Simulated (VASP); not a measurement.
# CsCl (Fm-3m) in VASP: further runs, part 2 of 2

VASP 6.6.1.

## 4. Electric field gradients, PBE (volume scaled by 1.05)

Contents of INCAR:

```
SYSTEM = CsCl
  PREC = Accurate
  ENCUT = 400
  EDIFF = 1E-8
  ISMEAR = -1
  SIGMA = 0.02
  LREAL = .FALSE.
  LASPH = .TRUE.
  NELM = 120
  ALGO = Normal
  ISIF = 2
  LWAVE = .FALSE.
  LCHARG = .FALSE.
  GGA = PE
  LEFG = .TRUE.
  NBANDS = 15
  GGA_COMPAT = .FALSE.
```

Contents of KPOINTS:

```
Automatic mesh
0
G
  6 6 6
  0 0 0
```

Contents of POSCAR:

```
CsCl
1.0
    0.0000000000      3.5675512124      3.5675512124
    3.5675512124      0.0000000000      3.5675512124
    3.5675512124      3.5675512124      0.0000000000
Cs Cl
1 1
Direct
    0.0000000000      0.0000000000      0.0000000000
    0.5000000000      0.5000000000      0.5000000000
```

Potentials or basis: VASP PAW PBE potentials, release 64 (Cs_sv, Cl).

Launch:

```sh
cat potpaw_PBE.64/Cs_sv/POTCAR potpaw_PBE.64/Cl/POTCAR > POTCAR
mpirun -np 1 vasp_std > vasp.out
```

OUTCAR:

```text
SYSTEM = CsCl
   PREC = Accurate
   ENCUT = 400
   EDIFF = 1E-8
   ISMEAR = -1
   LREAL = .FALSE.
   LASPH = .TRUE.
   NELM = 120
   ISIF = 2
   GGA = PE

 ion  position               nearest neighbor table
   1  0.000  0.000  0.000-
   2  0.500  0.500  0.500-

  LATTYP: Found a face centered cubic cell.
 ALAT       =     7.1351024248

  Lattice vectors:

 A1 = (   0.0000000000,   3.5675512124,   3.5675512124)
 A2 = (   3.5675512124,   0.0000000000,   3.5675512124)
 A3 = (   3.5675512124,   3.5675512124,   0.0000000000)

Analysis of symmetry for initial positions (statically):
=====================================================================
 Subroutine PRICEL returns:
 Original cell was already a primitive cell.

 Routine SETGRP: Setting up the symmetry group for a
 face centered cubic supercell.

 Subroutine GETGRP returns: Found 48 space group operations
 (whereof 48 operations were pure point group operations)
 out of a pool of 48 trial point group operations.

The static configuration has the point symmetry O_h .

Analysis of symmetry for dynamics (positions and initial velocities):
=====================================================================
 Subroutine PRICEL returns:
 Original cell was already a primitive cell.

 Routine SETGRP: Setting up the symmetry group for a
 face centered cubic supercell.

 Subroutine GETGRP returns: Found 48 space group operations
 (whereof 48 operations were pure point group operations)
 out of a pool of 48 trial point group operations.

The dynamic configuration has the point symmetry O_h .
[... 419 lines left out ...]
      3      -7.8543      2.00000
      4      -7.7529      2.00000
      5      -7.6226      2.00000
      6      -2.0338      2.00000
      7      -1.8196      2.00000
      8      -1.8030      2.00000
      9       4.3661      0.00000
     10       5.8503      0.00000
     11       5.8916      0.00000
     12       7.3395      0.00000
     13       7.6107      0.00000
     14       8.1962      0.00000
     15       9.1092      0.00000

------------------------ aborting loop because EDIFF is reached ----------------------------------------

  FORCE on cell =-STRESS in cart. coord.  units (eV):
  Direction    XX          YY          ZZ          XY          YZ          ZX
  --------------------------------------------------------------------------------------
  -------------------------------------------------------------------------------------
  Total       -0.1602766     -0.1602766     -0.1602766      0.0000000      0.0000000      0.0000000
  in kB       -2.8277433     -2.8277433     -2.8277433      0.0000000      0.0000000      0.0000000
  external PRESSURE =      -2.8277433 kB  Pullay stress =       0.0000000 kB

 VOLUME and BASIS-vectors are now :
 -----------------------------------------------------------------------------
  energy-cutoff  :      400.00
  volume of cell :       90.81
      direct lattice vectors                 reciprocal lattice vectors
     0.000000000  3.567551212  3.567551212    -0.140152158  0.140152158  0.140152158
     3.567551212  0.000000000  3.567551212     0.140152158 -0.140152158  0.140152158
     3.567551212  3.567551212  0.000000000     0.140152158  0.140152158 -0.140152158

 POSITION                                       TOTAL-FORCE (eV/Angst)
 -----------------------------------------------------------------------------------
      0.00000      0.00000      0.00000         0.000000      0.000000      0.000000
      3.56755      3.56755      3.56755         0.000000     -0.000000     -0.000000
 -----------------------------------------------------------------------------------
    total drift:                                0.000000      0.000000      0.000000

  FREE ENERGIE OF THE ION-ELECTRON SYSTEM (eV)
  ---------------------------------------------------
  free  energy   TOTEN  =        -6.6357836506 eV

  energy  without entropy=       -6.6357836506  energy(sigma->0) =       -6.63578365

 Electric field gradients (V/A^2)
---------------------------------------------------------------------
 ion       V_xx      V_yy      V_zz      V_xy      V_xz      V_yz
---------------------------------------------------------------------
   1       0.000    -0.000    -0.000     0.000     0.000     0.000
   2       0.000     0.000    -0.000     0.001     0.001     0.001
---------------------------------------------------------------------

 Electric field gradients after diagonalization (V/A^2)
 (convention: |V_zz| > |V_xx| > |V_yy|)
----------------------------------------------------------------------
 ion       V_xx      V_yy      V_zz     asymmetry (V_yy - V_xx)/ V_zz
----------------------------------------------------------------------
   1      -0.000    -0.000     0.000       0.000
   2      -0.001    -0.001     0.001       0.000
----------------------------------------------------------------------

           NMR quadrupolar parameters

 Cq : quadrupolar parameter    Cq=e*Q*V_zz/h
 eta: asymmetry parameters     (V_yy - V_xx)/ V_zz
 Q  : nuclear electric quadrupole moment in mb (millibarn)
----------------------------------------------------------------------
 ion       Cq(MHz)       eta       Q (mb)
----------------------------------------------------------------------
   1       0.000       0.000       1.000
   2       0.000       0.000       1.000
----------------------------------------------------------------------
```

stdout:

```text
POSCAR found type information on POSCAR CsCl
 POSCAR found :  2 types and       2 ions
 scaLAPACK will be used
 LDA part: xc-table for (Slater+PW92), standard interpolation
 POSCAR, INCAR and KPOINTS ok, starting setup
 FFT: planning ... GRIDC
 FFT: planning ... GRID_SOFT
 FFT: planning ... GRID
 WAVECAR not read
 entering main loop
ion   1

ion   2
```

It took 37 s on 1 thread of Intel Xeon 8259CL, shared host; peak memory 0.2 GiB.

What came out:

* Free energy: -6.6358 eV
* Pressure: -0.3 GPa
* Band gap on the k mesh: 4.76 eV, direct

Caveat: without QUAD_EFG the Cq values of the log hold for a quadrupole moment of 1 mb, not for the nuclei; spin-orbit coupling is left out, which moves the levels of the heavy elements.

## 5. Summary

```tsv
cell	gap on the mesh (eV)	pressure (GPa)
a = 4.964 Å, angles 60.0°, 2 atoms	4.90	0.3
a = 5.005 Å, angles 60.0°, 2 atoms	4.83	0.0
a = 5.045 Å, angles 60.0°, 2 atoms	4.76	-0.3
```

Alike in all rows: task electric field gradients; level PBE; potentials or basis VASP PAW PBE potentials, release 64 (Cs_sv, Cl); no spin polarisation; k mesh 6 × 6 × 6; cutoff (eV) 400; smearing fermi-dirac 0.02 eV.

Caveats: spin-orbit coupling is left out, which moves the levels of the heavy elements.

Absolute energies hang on the potentials; compare differences alone.
